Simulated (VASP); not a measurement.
# Zr (P6_3/mmc) in VASP: single point with r2SCAN

Aim: the single point of Zr with r2SCAN.

Program: VASP 6.6.1. These are calculated values, not measurements. Logs are shortened: lines on timing, memory, paths and dates and some standing lists are left out, and cuts for length are marked.

### Step 1. The cell of the first run

Symmetry: P6_3/mmc, No. 194, hexagonal system. Conventional cell: a = 3.247 Å, b = 3.247 Å, c = 5.150 Å, α = 90.00°, β = 90.00°, γ = 120.00°. Zr (site symmetry -6m2) has 12 Zr at 3.19 to 3.25 Å within 4.2 Å.

### Step 2. Single point, r2SCAN

Contents of POSCAR:

```
Zr
1.0
    3.2465774716      0.0000000000      0.0000000000
   -1.6232887358      2.8116185658      0.0000000000
    0.0000000000      0.0000000000      5.1501492269
Zr
2
Direct
    0.3333333333      0.6666666667      0.2500000000
    0.6666666667      0.3333333333      0.7500000000
```

Contents of INCAR.step1:

```
ALGO = Normal ; EDIFF = 1E-4
ENCUT = 520 ; GGA = PE
ISMEAR = 0 ; LASPH = True
LCHARG = False ; LREAL = False
LWAVE = True ; NBANDS = 19
NELM = 100 ; PREC = Accurate
SIGMA = 0.1
```

Contents of INCAR.step2:

```
ALGO = Normal ; EDIFF = 1E-6
ENCUT = 520 ; ISIF = 2
ISMEAR = 0 ; ISTART = 1
LASPH = True ; LCHARG = False
LMIXTAU = True ; LREAL = False
LWAVE = False ; METAGGA = R2SCAN
NBANDS = 19 ; NELM = 100
PREC = Accurate ; SIGMA = 0.1
```

Contents of KPOINTS:

```
k-points
0
Gamma
  18 18 8
```

Potentials or basis: VASP PAW PBE potentials, release 64 (Zr_sv).

Run with:

```
> cat potpaw_PBE.64/Zr_sv/POTCAR > POTCAR
> cp INCAR.step1 INCAR
> mpirun -np 1 vasp_std > vasp.out
> cp INCAR.step2 INCAR
> mpirun -np 1 vasp_std > vasp.out
```

OUTCAR:

```text
EDIFF = 1E-6
   ENCUT = 520
   ISIF = 2
   ISMEAR = 0
   ISTART = 1
   LASPH = True
   LREAL = False
   METAGGA = R2SCAN
   NELM = 100
   PREC = Accurate

 ion  position               nearest neighbor table
   1  0.333  0.667  0.250-   2 3.19   2 3.19   2 3.19   2 3.19   2 3.19   2 3.19
   2  0.667  0.333  0.750-   1 3.19   1 3.19   1 3.19   1 3.19   1 3.19   1 3.19

  LATTYP: Found a hexagonal cell.
 ALAT       =     3.2465774716
 C/A-ratio  =     1.5863318439

  Lattice vectors:

 A1 = (   3.2465774716,   0.0000000000,   0.0000000000)
 A2 = (  -1.6232887358,   2.8116185658,   0.0000000000)
 A3 = (   0.0000000000,   0.0000000000,   5.1501492269)

Analysis of symmetry for initial positions (statically):
=====================================================================
 Subroutine PRICEL returns:
 Original cell was already a primitive cell.

 Routine SETGRP: Setting up the symmetry group for a
 hexagonal supercell.

 Subroutine GETGRP returns: Found 24 space group operations
 (whereof 12 operations were pure point group operations)
 out of a pool of 24 trial point group operations.

The static configuration has the point symmetry D_3d.
 The point group associated with its full space group is D_6h.

Analysis of symmetry for dynamics (positions and initial velocities):
=====================================================================
 Subroutine PRICEL returns:
 Original cell was already a primitive cell.

 Routine SETGRP: Setting up the symmetry group for a
 hexagonal supercell.

 Subroutine GETGRP returns: Found 24 space group operations
 (whereof 12 operations were pure point group operations)
 out of a pool of 24 trial point group operations.

The dynamic configuration has the point symmetry D_3d.
 The point group associated with its full space group is D_6h.

 Subroutine INISYM returns: Found 24 space group operations
 (whereof 12 operations are pure point group operations),
 and found     1 'primitive' translations

----------------------------------------------------------------------------------------

                                     Primitive cell

  volume of cell :      47.0113

  direct lattice vectors                    reciprocal lattice vectors
     3.246577472  0.000000000  0.000000000     0.308016676  0.177833511  0.000000000
    -1.623288736  2.811618566  0.000000000     0.000000000  0.355667021  0.000000000
     0.000000000  0.000000000  5.150149227     0.000000000  0.000000000  0.194169131

  length of vectors
     3.246577472  3.246577472  5.150149227     0.355667021  0.355667021  0.194169131

  position of ions in fractional coordinates (direct lattice)
     0.333333333  0.666666667  0.250000000
     0.666666667  0.333333333  0.750000000

  ion indices of the primitive-cell ions
   primitive index   ion index
                 1           1
                 2           2

----------------------------------------------------------------------------------------

 KPOINTS: k-points

Automatic generation of k-mesh.
 Grid dimensions read from file:
 generate k-points for:   18   18    8

 Generating k-lattice:

  Cartesian coordinates                     Fractional coordinates (reciprocal lattice)
     0.017112038  0.009879639  0.000000000     0.055555556  0.000000000  0.000000000
     0.000000000  0.019759279  0.000000000     0.000000000  0.055555556  0.000000000
     0.000000000  0.000000000  0.024271141     0.000000000  0.000000000  0.125000000

  Length of vectors
     0.019759279  0.019759279  0.024271141

  Shift w.r.t. Gamma in fractional coordinates (k-lattice)
     0.000000000  0.000000000  0.000000000

 Subroutine IBZKPT returns following result:
 ===========================================

 Found    185 irreducible k-points:

 Following reciprocal coordinates:
            Coordinates               Weight
  0.000000  0.000000  0.000000      1.000000
  0.055556  0.000000  0.000000      6.000000
  0.111111  0.000000  0.000000      6.000000
  0.166667 -0.000000  0.000000      6.000000
  0.222222  0.000000  0.000000      6.000000
  0.277778  0.000000  0.000000      6.000000
[... 16 lines left out ...]
  0.333333  0.111111  0.000000     12.000000
  0.388889  0.111111  0.000000     12.000000
 [... further k-points ...]
   k-points           NKPTS =    185   k-points in BZ     NKDIM =    185   number of bands    NBANDS=     19
   number of dos      NEDOS =    301   number of ions     NIONS =      2
   total plane-waves  NPLWV =  23040
   dimension x,y,z NGX =    24 NGY =   24 NGZ =   40
   dimension x,y,z NGXF=    48 NGYF=   48 NGZF=   80
   ions per type =               2
   NGX,Y,Z   is equivalent  to a cutoff of  12.29, 12.29, 12.91 a.u.
   NGXF,Y,Z  is equivalent  to a cutoff of  24.58, 24.58, 25.82 a.u.
 SYSTEM =  unknown system
   PREC   = accura    normal or accurate (medium, high low for compatibility)
   ISTART =      1    job   : 0-new  1-cont  2-samecut
   ICHARG =      0    charge: 1-file 2-atom 10-const
   ISPIN  =      1    spin polarized calculation?
   LNONCOLLINEAR =      F non collinear calculations
   LSORBIT =      F    spin-orbit coupling
   LASPH  =      T    aspherical Exc in radial PAW
   ENCUT  =  520.0 eV  38.22 Ry    6.18 a.u.   6.04  6.04  9.58*2*pi/ulx,y,z
   NELM   =    100;   NELMIN=  2; NELMDL=  0     # of ELM steps
   EDIFF  = 0.1E-05   stopping-criterion for ELM
   LREAL  =      F    real-space projection
[... 7 lines left out ...]
   TEBEG  =    0.0;   TEEND  =   0.0 temperature during run
   PSTRESS=    0.0 pullay stress
   NELECT =      24.0000    total number of electrons
   NUPDOWN=      -1.0000    fix difference up-down
   EMIN   =  10.00;   EMAX   =-10.00  energy-range for DOS
   EFERMI =   0.00;   METHOD = LEGACY
   ISMEAR =     0;   SIGMA  =   0.10  broadening in eV -4-tet -1-fermi 0-gaus
   EFERMI_NEDOS =   21; number of points for ismear=-14 and -15
   IALGO  =     38    algorithm
   IMIX   =      4    mixing-type and parameters
     AMIX     =   0.40;   BMIX     =  1.00
     AMIX_MAG =   1.60;   BMIX_MAG =  1.00
  volume/ion in A,a.u.               =      23.51       158.62
  Fermi-wavevector in a.u.,A,eV,Ry     =   1.308412  2.472541 23.292391  1.711942
  Thomas-Fermi vector in A             =   2.439081
   LORBIT       =      0    0 simple, 1 ext, 2 COOP (PROOUT), +10 PAW based schemes
   METAGGA = R2SCAN    functional components
   LHFCALC =     F    Hartree Fock is set to
   AEXX    =    0.0000 exact exchange contribution
   IVDW    =     0    specifies the selected vdW correction
   LEPSILON=     F    determine dielectric tensor
   LRPA    =     F    only Hartree local field effects (RPA)
 non-spin polarized calculation
 Gauss-broadening in eV      SIGMA  =   0.10
  energy-cutoff  :      520.00
  volume of cell :       47.01
 maximum number of plane-waves:      1296
   NGX = 13   NGY = 13   NGZ = 19

 number of electron      24.0000000 magnetization

 Free energy of the ion-electron system (eV)
  ---------------------------------------------------
  ext. energy  EPLUGINS =         0.00000000
  ---------------------------------------------------
  free energy    TOTEN  =       -45.50648740 eV

  energy without entropy =      -45.49964032  energy(sigma->0) =      -45.50306386

 E-fermi :   8.9497     XC(G=0): -11.9016

 val. band max:        8.9494833478   @ k =   0.3333   0.2778   0.3750
 cond. band min:       8.9503483863   @ k =   0.1667  -0.0000   0.2500
 fundamental gap:      0.0008650385
 Fermi energy:         8.9497298535

 k-point     1 :       0.0000    0.0000    0.0000
  band No.  band energies     occupation
      1     -41.6426      2.00000
      2     -41.4799      2.00000
      3     -19.4901      2.00000
      4     -18.5950      2.00000
      5     -18.5950      2.00000
      6     -18.4550      2.00000
[... 11 lines left out ...]
     18      11.2785      0.00000
     19      13.6010      0.00000

 k-point     2 :       0.0556    0.0000    0.0000
  band No.  band energies     occupation
      1     -41.6390      2.00000
      2     -41.4784      2.00000
      3     -19.4803      2.00000
      4     -18.6163      2.00000
      5     -18.6021      2.00000
      6     -18.4734      2.00000
[... 11 lines left out ...]
     18      11.1956      0.00000
     19      13.6634      0.00000

 k-point     3 :       0.1111    0.0000    0.0000
  band No.  band energies     occupation
      1     -41.6283      2.00000
      2     -41.4743      2.00000
      3     -19.4516      2.00000
      4     -18.6776      2.00000
      5     -18.6221      2.00000
      6     -18.5365      2.00000
[... 11 lines left out ...]
     18      10.9812      0.00000
     19      13.8171      0.00000

 k-point     4 :       0.1667   -0.0000    0.0000
  band No.  band energies     occupation
      1     -41.6118      2.00000
      2     -41.4681      2.00000
      3     -19.4057      2.00000
      4     -18.7717      2.00000
      5     -18.6518      2.00000
      6     -18.6307      2.00000
[... 11 lines left out ...]
     18      11.3215      0.00000
     19      14.0012      0.00000

 k-point     5 :       0.2222    0.0000    0.0000
  band No.  band energies     occupation
      1     -41.5908      2.00000
      2     -41.4612      2.00000
      3     -19.3454      2.00000
      4     -18.8871      2.00000
      5     -18.7427      2.00000
      6     -18.6869      2.00000
[... 11 lines left out ...]
     18      11.8124      0.00000
     19      14.1716      0.00000
[... 334 lines left out ...]
      2     -41.4530      2.00000
      3     -19.2517      2.00000
      4     -19.0047      2.00000
      5     -18.9156      2.00000
      6     -18.7208      2.00000
[... 11 lines left out ...]
     18      12.8916      0.00000
     19      14.1818      0.00000

 k-point    22 :       0.2778    0.1111    0.0000
  band No.  band energies     occupation
      1     -41.5374      2.00000
      2     -41.4491      2.00000
      3     -19.1776      2.00000
      4     -19.1118      2.00000
      5     -18.9881      2.00000
      6     -18.7731      2.00000
[... 11 lines left out ...]
     18      13.6147      0.00000
     19      14.2484      0.00000

 k-point    23 :       0.3333    0.1111    0.0000
  band No.  band energies     occupation
      1     -41.5171      2.00000
      2     -41.4478      2.00000
      3     -19.1987      2.00000
      4     -19.1054      2.00000
      5     -19.0461      2.00000
      6     -18.8153      2.00000
[... 11 lines left out ...]
     18      14.2917      0.00000
     19      14.3506      0.00000

 k-point    24 :       0.3889    0.1111    0.0000
  band No.  band energies     occupation
      1     -41.5021      2.00000
      2     -41.4486      2.00000
      3     -19.2549      2.00000
      4     -19.0839      2.00000
      5     -19.0469      2.00000
      6     -18.8424      2.00000
[... 11 lines left out ...]
     18      14.3149      0.00000
     19      15.0132      0.00000

 [... further k-points ...]

------------------------ aborting loop because EDIFF is reached ----------------------------------------

  FORCE on cell =-STRESS in cart. coord.  units (eV):
  Direction    XX          YY          ZZ          XY          YZ          ZX
  --------------------------------------------------------------------------------------
  -------------------------------------------------------------------------------------
  Total       -0.0056109     -0.0056109     -0.0163482     -0.0000000     -0.0000000      0.0000000
  in kB       -0.1912222     -0.1912222     -0.5571576     -0.0000000     -0.0000000      0.0000000
  external PRESSURE =      -0.3132007 kB  Pullay stress =       0.0000000 kB

 VOLUME and BASIS-vectors are now :
 -----------------------------------------------------------------------------
  energy-cutoff  :      520.00
  volume of cell :       47.01
      direct lattice vectors                 reciprocal lattice vectors
     3.246577472  0.000000000  0.000000000     0.308016676  0.177833511  0.000000000
    -1.623288736  2.811618566  0.000000000     0.000000000  0.355667021  0.000000000
     0.000000000  0.000000000  5.150149227     0.000000000  0.000000000  0.194169131

 POSITION                                       TOTAL-FORCE (eV/Angst)
 -----------------------------------------------------------------------------------
     -0.00000      1.87441      1.28754         0.000000      0.000000      0.000000
      1.62329      0.93721      3.86261        -0.000000      0.000000      0.000000
 -----------------------------------------------------------------------------------
    total drift:                               -0.000000      0.000000     -0.000000

  FREE ENERGIE OF THE ION-ELECTRON SYSTEM (eV)
  ---------------------------------------------------
  free  energy   TOTEN  =       -45.5064873971 eV

  energy  without entropy=      -45.4996403214  energy(sigma->0) =      -45.50306386
```

It took 2.5 min on 1 thread of Intel Xeon 6975P-C (Granite Rapids), shared host; peak memory 0.26 GiB.

What came out:

| Item | Value |
| --- | --- |
| Free energy | -45.5065 eV |
| Pressure | 0.0 GPa |
| Band gap on the k mesh | zero (bands 12 and 13 overlap by 1.26 eV) |

Caveat: the PAW data sets were made with another functional, which shifts forces and pressure a little.
